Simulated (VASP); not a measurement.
Write the native input for VASP 6.6.1 that does the following.

```
Task                   : single point
Functional             : PBE
Potentials or basis    : VASP PAW PBE potentials, release 64 (Ga_d)
Cutoff                 : 520 eV
k mesh                 : 9 × 9 × 8
Occupations            : fermi-dirac, width 0.05 eV
Spin                   : no spin polarisation
Dipole correction      : no
Further INCAR settings : ALGO = Normal; EDIFF = 1e-06; NBANDS = 34
```

The structure of Ga lies in POSCAR:

```
Ga
1.0
    2.2093095303     -3.7443699420      0.0000000000
    2.2093095303      3.7443699420      0.0000000000
    0.0000000000      0.0000000000      4.4244965772
Ga
4
Direct
    0.1525000000      0.8475000000      0.0785000000
    0.6525000000      0.3475000000      0.4215000000
    0.8475000000      0.1525000000      0.9215000000
    0.3475000000      0.6525000000      0.5785000000
```

One way to write it, as run:

INCAR

```
SYSTEM = Ga
PREC = Accurate
ENCUT = 520
EDIFF = 1E-6
ISMEAR = -1
SIGMA = 0.05
LREAL = .FALSE.
LASPH = .TRUE.
NELM = 60
ALGO = Normal
ISIF = 2
LWAVE = .FALSE.
LCHARG = .FALSE.
GGA = PE
NBANDS = 34
```

KPOINTS

```
Automatic mesh
0
G
  9 9 8
  0 0 0
```

Potentials or basis: VASP PAW PBE potentials, release 64 (Ga_d).

Launch:

```sh
$ cat potpaw_PBE.64/Ga_d/POTCAR > POTCAR
$ mpirun -np 1 vasp_std > vasp.out
```

Results of the run:

- Pressure: 6.8 GPa
- Largest force: 0.480 eV/Å
- Band gap on the k mesh: zero (bands 26 and 27 overlap by 1.28 eV)

Caveat: the cell stands under pressure.

Wall time 2.5 min on 1 thread of Intel(R) Xeon(R) 6975P-C (Granite Rapids) (shared host), peak memory 0.33 GiB.
